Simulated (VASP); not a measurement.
A run of VASP 6.6.1:

Contents of POSCAR:

```
TiSe2
1.0
    3.4798920240      0.0000000000      0.0000000000
   -1.7399460120      3.0136748960      0.0000000000
    0.0000000000      0.0000000000     38.1050423530
Se Ti
4 2
Direct
    0.6666666667      0.3333333333      0.3812162300
    0.3333333333      0.6666666667      0.4631729706
    0.6666666667      0.3333333333      0.5368270294
    0.3333333333      0.6666666667      0.6187837700
    0.0000000000      0.0000000000      0.4224484927
    0.0000000000      0.0000000000      0.5775515073
```

File INCAR.step1:

```
PREC     = Accurate       # precision mode
ENCUT    = 440            # plane-wave cutoff, eV
ISMEAR   = 0              # smearing method
SIGMA    = 0.05           # smearing width, eV
LREAL    = F              # projectors in reciprocal space
LASPH    = T              # aspherical terms in the spheres
NELM     = 120            # most SCF steps
LDIPOL   = T            
IDIPOL   = 3            
DIPOL    = 0.5 0.5 0.500
NBANDS   = 33             # bands
GGA      = PE             # functional
ALGO     = Normal         # electronic algorithm
EDIFF    = 1E-5           # SCF threshold, eV
LWAVE    = T              # write WAVECAR
LCHARG   = F              # write CHGCAR
GGA_COMPAT= F            
NELMDL   = -8
```

Contents of INCAR.step2:

```
PREC     = Accurate       # precision mode
ENCUT    = 440            # plane-wave cutoff, eV
EDIFF    = 1E-6           # SCF threshold, eV
ISMEAR   = 0              # smearing method
SIGMA    = 0.05           # smearing width, eV
LREAL    = F              # projectors in reciprocal space
LASPH    = T              # aspherical terms in the spheres
NELM     = 120            # most SCF steps
ALGO     = Normal         # electronic algorithm
ISIF     = 2              # what is computed and relaxed
LWAVE    = F              # write WAVECAR
LCHARG   = F              # write CHGCAR
LDIPOL   = T            
IDIPOL   = 3            
DIPOL    = 0.5 0.5 0.500
METAGGA  = R2SCAN         # meta-GGA
LMIXTAU  = T            
NBANDS   = 33             # bands
ISTART   = 1            
GGA_COMPAT= F
```

Contents of KPOINTS:

```
regular mesh
0
Gamma
  12 12 1
```

Potentials or basis: VASP PAW PBE potentials, release 64 (Se, Ti_sv).

Run with:

```console
$ cat potpaw_PBE.64/Se/POTCAR potpaw_PBE.64/Ti_sv/POTCAR > POTCAR
$ cp INCAR.step1 INCAR
$ mpirun -np 1 vasp_std > vasp.out
$ cp INCAR.step2 INCAR
$ mpirun -np 1 vasp_std > vasp.out
```

Hardware: 1 thread of Oxide Virtual Turin-like Processor (shared host).

Problem. Estimate the wall time of this run.

Solution. Run time: 37 min on 1 thread of Oxide Virtual Turin-like Processor, on a shared host, peak memory 0.49 GiB. Counts: k points 19.
